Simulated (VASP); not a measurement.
# CoCl (a cell with a defect) in VASP: single point with r2SCAN

Aim: the single point of CoCl (a cell with a defect) with r2SCAN.

Program: VASP 6.6.1. These are calculated values, not measurements. Logs are shortened: lines on timing, memory, paths and dates and some standing lists are left out, and cuts for length are marked.

## (1) The cell of the first run

The cell holds a defect, 8 atoms: a = 6.333 Å, b = 3.620 Å, c = 6.333 Å, α = 73.70°, β = 59.79°, γ = 90.68°.

## (2) Single point, r2SCAN

POSCAR

```
CoCl
1.0
    5.5034940000      3.1340320000      0.0255170000
   -1.8286580000      3.1239170000      0.0020450000
    1.8542770000      3.1420990000      5.1767980000
Cl Co
4 4
Direct
    0.0700050000      0.3396990000      0.1952080000
    0.4610360000      0.0727140000      0.8041180000
    0.0022210000      0.6455080000      0.7084650000
    0.2196740000      0.2620310000      0.5183150000
    0.5555460000      0.8539360000      0.2301890000
    0.9842150000      0.0156210000      0.9804910000
    0.5354240000      0.4879250000      0.0240160000
    0.7660300000      0.7978060000      0.4807640000
```

INCAR.step1

```
  PREC = Accurate
  ENCUT = 520
  ISMEAR = -5
  SIGMA = 0.1
  LREAL = False
  LASPH = True
  NELM = 100
  NBANDS = 42
  GGA = PE
  ALGO = Normal
  EDIFF = 1E-4
  LWAVE = True
  LCHARG = False
```

INCAR.step2

```
  PREC = Accurate
  ENCUT = 520
  EDIFF = 1E-6
  ISMEAR = -5
  SIGMA = 0.1
  LREAL = False
  LASPH = True
  NELM = 100
  ALGO = Normal
  ISIF = 2
  LWAVE = False
  LCHARG = False
  METAGGA = R2SCAN
  LMIXTAU = True
  NBANDS = 42
  ISTART = 1
```

KPOINTS

```
Automatic mesh
0
Gamma
  4 5 4
```

Potentials or basis: VASP PAW PBE potentials, release 64 (Cl, Co).

Command:

```sh
cat potpaw_PBE.64/Cl/POTCAR potpaw_PBE.64/Co/POTCAR > POTCAR
cp INCAR.step1 INCAR
mpirun -np 1 vasp_std > vasp.out
cp INCAR.step2 INCAR
mpirun -np 1 vasp_std > vasp.out
```

OUTCAR:

```text
PREC = Accurate
   ENCUT = 520
   EDIFF = 1E-6
   ISMEAR = -5
   LREAL = False
   LASPH = True
   NELM = 100
   ISIF = 2
   METAGGA = R2SCAN
   ISTART = 1

 ion  position               nearest neighbor table
   1  0.070  0.340  0.195-   6 2.27   8 2.29   7 2.56   4 2.61   6 2.65   8 2.83
   2  0.461  0.073  0.804-   7 2.38   8 2.47   7 2.50   6 2.62   8 2.77
   3  0.002  0.646  0.708-   4 2.14   4 2.25   6 2.40   6 2.42   8 2.52   7 2.54
   4  0.220  0.262  0.518-   3 2.14   3 2.25   6 2.39   5 2.50   7 2.59   1 2.61   5 2.78
   5  0.556  0.854  0.230-   7 2.15   6 2.31   7 2.34   4 2.50   8 2.51   4 2.78
   6  0.984  0.016  0.980-   1 2.27   5 2.31   4 2.39   3 2.40   3 2.42   8 2.60   2 2.62   1 2.65

   7  0.535  0.488  0.024-   5 2.15   5 2.34   2 2.38   2 2.50   3 2.54   1 2.56   4 2.59   8 2.82

   8  0.766  0.798  0.481-   1 2.29   2 2.47   5 2.51   3 2.52   6 2.60   2 2.77   7 2.82   1 2.83

  LATTYP: Found a triclinic cell.
 ALAT       =     3.6197861381
 B/A-ratio  =     2.2346011354
 C/A-ratio  =     2.0255883267
 COS(alpha) =     0.0019741302
 COS(beta)  =     0.5039885591
 COS(gamma) =     0.6658822879

  Lattice vectors:

 A1 = (  -1.8286580000,   3.1239170000,   0.0020450000)
 A2 = (  -0.0080990000,   6.2397670000,  -5.1471910000)
 A3 = (  -7.3321520000,  -0.0101150000,  -0.0234720000)

Analysis of symmetry for initial positions (statically):
=====================================================================
 Subroutine PRICEL returns:
 Original cell was already a primitive cell.

 Routine SETGRP: Setting up the symmetry group for a
 triclinic supercell.

 Subroutine GETGRP returns: Found  1 space group operations
 (whereof  1 operations were pure point group operations)
 out of a pool of  2 trial point group operations.

The static configuration has the point symmetry C_1 .

Analysis of symmetry for dynamics (positions and initial velocities):
=====================================================================
 Subroutine PRICEL returns:
 Original cell was already a primitive cell.

 Routine SETGRP: Setting up the symmetry group for a
 triclinic supercell.

 Subroutine GETGRP returns: Found  1 space group operations
 (whereof  1 operations were pure point group operations)
 out of a pool of  2 trial point group operations.

The dynamic configuration has the point symmetry C_1 .

 Subroutine INISYM returns: Found  1 space group operations
 (whereof  1 operations are pure point group operations),
 and found     1 'primitive' translations

----------------------------------------------------------------------------------------

                                     Primitive cell

  volume of cell :     118.3526

  direct lattice vectors                    reciprocal lattice vectors
     5.503494000  3.134032000  0.025517000     0.136587314  0.080018405 -0.097492014
    -1.828658000  3.123917000  0.002045000    -0.136406599  0.240325643 -0.097008101
     1.854277000  3.142099000  5.176798000    -0.000619369 -0.000489356  0.193688470

  length of vectors
     6.333344606  3.619786138  6.333274576     0.185913239  0.292871553  0.193690079

  position of ions in fractional coordinates (direct lattice)
     0.070005000  0.339699000  0.195208000
     0.461036000  0.072714000  0.804118000
     0.002221000  0.645508000  0.708465000
     0.219674000  0.262031000  0.518315000
     0.555546000  0.853936000  0.230189000
     0.984215000  0.015621000  0.980491000
     0.535424000  0.487925000  0.024016000
     0.766030000  0.797806000  0.480764000

  ion indices of the primitive-cell ions
   primitive index   ion index
                 1           1
                 2           2
                 3           3
                 4           4
                 5           5
                 6           6
                 7           7
                 8           8

----------------------------------------------------------------------------------------

 KPOINTS: Automatic mesh

Automatic generation of k-mesh.
 Grid dimensions read from file:
 generate k-points for:    4    5    4

 Generating k-lattice:

  Cartesian coordinates                     Fractional coordinates (reciprocal lattice)
     0.034146828  0.020004601 -0.024373004     0.250000000 -0.000000000  0.000000000
    -0.027281320  0.048065129 -0.019401620     0.000000000  0.200000000 -0.000000000
    -0.000154842 -0.000122339  0.048422118     0.000000000 -0.000000000  0.250000000

  Length of vectors
     0.046478310  0.058574311  0.048422520

  Shift w.r.t. Gamma in fractional coordinates (k-lattice)
     0.000000000  0.000000000  0.000000000

 TETIRR: Found    240 inequivalent tetrahedra from      480

 Subroutine IBZKPT returns following result:
 ===========================================

 Found     42 irreducible k-points:

 Following reciprocal coordinates:
            Coordinates               Weight
  0.000000  0.000000  0.000000      1.000000
  0.250000  0.000000  0.000000      2.000000
  0.500000  0.000000  0.000000      1.000000
 -0.000000  0.200000  0.000000      2.000000
  0.250000  0.200000 -0.000000      2.000000
  0.500000  0.200000 -0.000000      2.000000
[... 16 lines left out ...]
 -0.250000  0.400000  0.250000      2.000000
  0.000000 -0.400000  0.250000      2.000000
 [... further k-points ...]
   k-points           NKPTS =     42   k-points in BZ     NKDIM =     42   number of bands    NBANDS=     42
   number of dos      NEDOS =    301   number of ions     NIONS =      8
   total plane-waves  NPLWV =  64512
   dimension x,y,z NGX =    48 NGY =   28 NGZ =   48
   dimension x,y,z NGXF=    96 NGYF=   56 NGZF=   96
   ions per type =               4   4
   NGX,Y,Z   is equivalent  to a cutoff of  12.60, 12.86, 12.60 a.u.
   NGXF,Y,Z  is equivalent  to a cutoff of  25.20, 25.72, 25.20 a.u.
 SYSTEM =  unknown system
   PREC   = accura    normal or accurate (medium, high low for compatibility)
   ISTART =      1    job   : 0-new  1-cont  2-samecut
   ICHARG =      0    charge: 1-file 2-atom 10-const
   ISPIN  =      1    spin polarized calculation?
   LNONCOLLINEAR =      F non collinear calculations
   LSORBIT =      F    spin-orbit coupling
   LASPH  =      T    aspherical Exc in radial PAW
   ENCUT  =  520.0 eV  38.22 Ry    6.18 a.u.  11.78  6.73 11.78*2*pi/ulx,y,z
   NELM   =    100;   NELMIN=  2; NELMDL=  0     # of ELM steps
   EDIFF  = 0.1E-05   stopping-criterion for ELM
   LREAL  =      F    real-space projection
   EDIFFG = 0.1E-04   stopping-criterion for IOM
   NSW    =      0    number of steps for IOM
   IBRION =     -1    ionic relax: 0-MD 1-quasi-New 2-CG
   NFREE  =      0    steps in history (QN), initial steepest desc. (CG)
   ISIF   =      2    stress and relaxation
   ISYM   =      2    0-nonsym 1-usesym 2-fastsym
   POTIM  = 0.5000    time-step for ionic-motion
   TEBEG  =    0.0;   TEEND  =   0.0 temperature during run
   PSTRESS=    0.0 pullay stress
   NELECT =      64.0000    total number of electrons
   NUPDOWN=      -1.0000    fix difference up-down
   EMIN   =  10.00;   EMAX   =-10.00  energy-range for DOS
   EFERMI =   0.00;   METHOD = LEGACY
   ISMEAR =    -5;   SIGMA  =   0.10  broadening in eV -4-tet -1-fermi 0-gaus
   EFERMI_NEDOS =   21; number of points for ismear=-14 and -15
   IALGO  =     38    algorithm
   IMIX   =      4    mixing-type and parameters
     AMIX     =   0.40;   BMIX     =  1.00
     AMIX_MAG =   1.60;   BMIX_MAG =  1.00
  volume/ion in A,a.u.               =      14.79        99.84
  Fermi-wavevector in a.u.,A,eV,Ry     =   1.333754  2.520429 24.203382  1.778898
  Thomas-Fermi vector in A             =   2.462588
   LORBIT       =      0    0 simple, 1 ext, 2 COOP (PROOUT), +10 PAW based schemes
   METAGGA = R2SCAN    functional components
   LHFCALC =     F    Hartree Fock is set to
   AEXX    =    0.0000 exact exchange contribution
   IVDW    =     0    specifies the selected vdW correction
   LEPSILON=     F    determine dielectric tensor
   LRPA    =     F    only Hartree local field effects (RPA)
 non-spin polarized calculation
 Fermi weights with tetrahedron method with Bloechl corrections
  energy-cutoff  :      520.00
  volume of cell :      118.35
 maximum number of plane-waves:      3200
   NGX = 23   NGY = 13   NGZ = 23

 number of electron      64.0000008 magnetization

 Free energy of the ion-electron system (eV)
  ---------------------------------------------------
  ext. energy  EPLUGINS =         0.00000000
  ---------------------------------------------------
  free energy    TOTEN  =       -69.64785090 eV

  energy without entropy =      -69.64785090  energy(sigma->0) =      -69.64785090

 E-fermi :   7.7016     XC(G=0): -11.9147

 val. band max:        7.7140764722   @ k =   0.2500   0.4000   0.2500
 cond. band min:       7.6869446991   @ k =   0.0000   0.0000   0.0000
 fundamental gap:     -0.0271317732
 Fermi energy:         7.7016400933

 k-point     1 :       0.0000    0.0000    0.0000
  band No.  band energies     occupation
      1     -13.2987      2.00000
      2     -10.8081      2.00000
      3      -9.8998      2.00000
      4      -8.2643      2.00000
      5      -1.5292      2.00000
      6      -1.3450      2.00000
[... 34 lines left out ...]
     41      14.0868      0.00000
     42      14.5850      0.00000

 k-point     2 :       0.2500    0.0000    0.0000
  band No.  band energies     occupation
      1     -13.2806      2.00000
      2     -10.7890      2.00000
      3      -9.9747      2.00000
      4      -8.2701      2.00000
      5      -1.4578      2.00000
      6      -1.3175      2.00000
[... 34 lines left out ...]
     41      13.3739      0.00000
     42      14.0787      0.00000

 k-point     3 :       0.5000    0.0000    0.0000
  band No.  band energies     occupation
      1     -13.2621      2.00000
      2     -10.7644      2.00000
      3     -10.0549      2.00000
      4      -8.2760      2.00000
      5      -1.4042      2.00000
      6      -1.2634      2.00000
[... 897 lines left out ...]
      4      -9.8386      2.00000
      5      -1.7959      2.00000
      6      -0.7536      2.00000
[... 34 lines left out ...]
     41      13.0638      0.00000
     42      13.7499      0.00000

 k-point    24 :       0.0000   -0.4000    0.2500
  band No.  band energies     occupation
      1     -11.9528      2.00000
      2     -10.6749      2.00000
      3     -10.2549      2.00000
      4      -9.7045      2.00000
      5      -1.8115      2.00000
      6      -0.7041      2.00000
[... 34 lines left out ...]
     41      13.4523      0.00000
     42      14.2571      0.00000

 [... further k-points ...]

------------------------ aborting loop because EDIFF is reached ----------------------------------------

  FORCE on cell =-STRESS in cart. coord.  units (eV):
  Direction    XX          YY          ZZ          XY          YZ          ZX
  --------------------------------------------------------------------------------------
  -------------------------------------------------------------------------------------
  Total        5.6510238      7.9389925      4.4209612     -3.4558996      2.0167514     -1.6848326
  in kB       76.4997422    107.4727166     59.8479852    -46.7836343     27.3014178    -22.8081259
  external PRESSURE =      81.2734813 kB  Pullay stress =       0.0000000 kB

 VOLUME and BASIS-vectors are now :
 -----------------------------------------------------------------------------
  energy-cutoff  :      520.00
  volume of cell :      118.35
      direct lattice vectors                 reciprocal lattice vectors
     5.503494000  3.134032000  0.025517000     0.136587314  0.080018405 -0.097492014
    -1.828658000  3.123917000  0.002045000    -0.136406599  0.240325643 -0.097008101
     1.854277000  3.142099000  5.176798000    -0.000619369 -0.000489356  0.193688470

 POSITION                                       TOTAL-FORCE (eV/Angst)
 -----------------------------------------------------------------------------------
      0.12605      1.89395      1.01303        -2.222510     -1.282477     -0.084493
      3.89540      4.19867      4.17467         1.773039      0.562386     -0.790857
      0.14550      4.24954      3.66896        -4.299230     -1.387659      5.827228
      1.69091      3.13563      2.68935         4.614383      2.159437     -5.075180
      1.92272      5.13200      1.20756         0.132004      1.019636      0.990042
      7.20616      6.21416      5.10095        -0.247366     -0.295820     -0.026554
      2.09899      3.27773      0.13899         0.580116     -0.570294     -0.724244
      3.64840      6.40365      2.51000        -0.330435     -0.205210     -0.115942
 -----------------------------------------------------------------------------------
    total drift:                                0.002797      0.000953      0.002603

  FREE ENERGIE OF THE ION-ELECTRON SYSTEM (eV)
  ---------------------------------------------------
  free  energy   TOTEN  =       -69.6478508983 eV

  energy  without entropy=      -69.6478508983  energy(sigma->0) =      -69.64785090
```

It took 12 min on 1 thread of Intel Xeon 6975P-C (Granite Rapids), shared host; peak memory 0.35 GiB.

What came out:

```yaml
Free_energy: -69.6479 eV
Pressure: 8.1 GPa
Largest_force: 7.373 eV/Å
Band_gap_on_the_k_mesh: zero (bands 32 and 33 overlap by 0.08 eV)
```

Forces on the atoms (eV/Å):
```
Cl  -2.223 -1.282 -0.084
Cl   1.773  0.562 -0.791
Cl  -4.299 -1.388  5.827
Cl   4.614  2.159 -5.075
Co   0.132  1.020  0.990
Co  -0.247 -0.296 -0.027
Co   0.580 -0.570 -0.724
Co  -0.330 -0.205 -0.116
```

Caveat: the k points lie up to 0.37 Å⁻¹ apart; the PAW data sets were made with another functional, which shifts forces and pressure a little; the run has no spin polarisation; semilocal functionals often make such compounds metallic where correlation or magnetic order opens a gap, which also shifts bond lengths; tetrahedron occupations give inexact forces and stress in metals. With open d or f shells a metallic result of r2SCAN can be an artefact of self-interaction; +U or a hybrid may open a gap.
